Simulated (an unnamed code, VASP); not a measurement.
## Two plane-wave programs on SiO2

```
CELL_PARAMETERS angstrom
1.34322 -2.32653 0.00000
-4.02966 -2.32653 0.00000
0.00000 0.00000 -9.48362
ATOMIC_POSITIONS crystal
Si 0.00000 0.66667 0.24198
Si 0.50000 0.16667 0.24198
Si 0.50000 0.83333 0.75802
Si 0.00000 0.33333 0.75802
O 0.50000 0.83333 0.14548
O 0.00000 0.33333 0.14548
O 0.50000 0.50000 0.33859
O 0.00000 0.00000 0.33859
O 0.00000 0.66667 0.85452
O 0.50000 0.16667 0.85452
O 0.00000 0.00000 0.66141
O 0.50000 0.50000 0.66141
```

Alike in both runs: task single point; functional PBE; dispersion D3(BJ); k mesh 6 × 4 × 2; occupations gaussian, width 0.1 eV; no spin polarisation.

```csv
,VASP,unnamed code
version,VASP 6.6.1,unnamed code
potentials or method,"VASP PAW PBE potentials, release 64 (Si, O), cutoff 520 eV","scalar-relativistic, plane waves, PAW"
valence electrons in the cell,64,64
```

|  | VASP | unnamed code | unnamed code less VASP |
| --- | --- | --- | --- |
| gap on the k mesh at the Fermi level (eV) | 6.17 | 6.19 | +0.027 |
| least direct gap on the mesh (eV) | 6.48 | 6.50 | +0.018 |
| pressure (GPa) | 0.5 | 0.0 | -0.48 |
| traceless stress, the component that is largest in VASP (GPa) | -0.62 | -0.01 | +0.619 |
| rms of the force components (eV/Å) | 0.008 | 0.002 | -0.0060 |

Atom by atom the forces differ by 0.006 eV/Å (rms over components).

Time and hardware:

- unnamed code: 4.2 s of wall time on 1 thread of an Intel Xeon 6975P-C (Granite Rapids), started by `dft run input.yaml --threads 1 --pin off --max-ram 2560MiB --backend cpu --events-out ev --progress --plain --runs-dir out`.

Each run was timed once on a shared host, so it is rough. A run may also have computed things that aren't shown. The unnamed code was a development build.
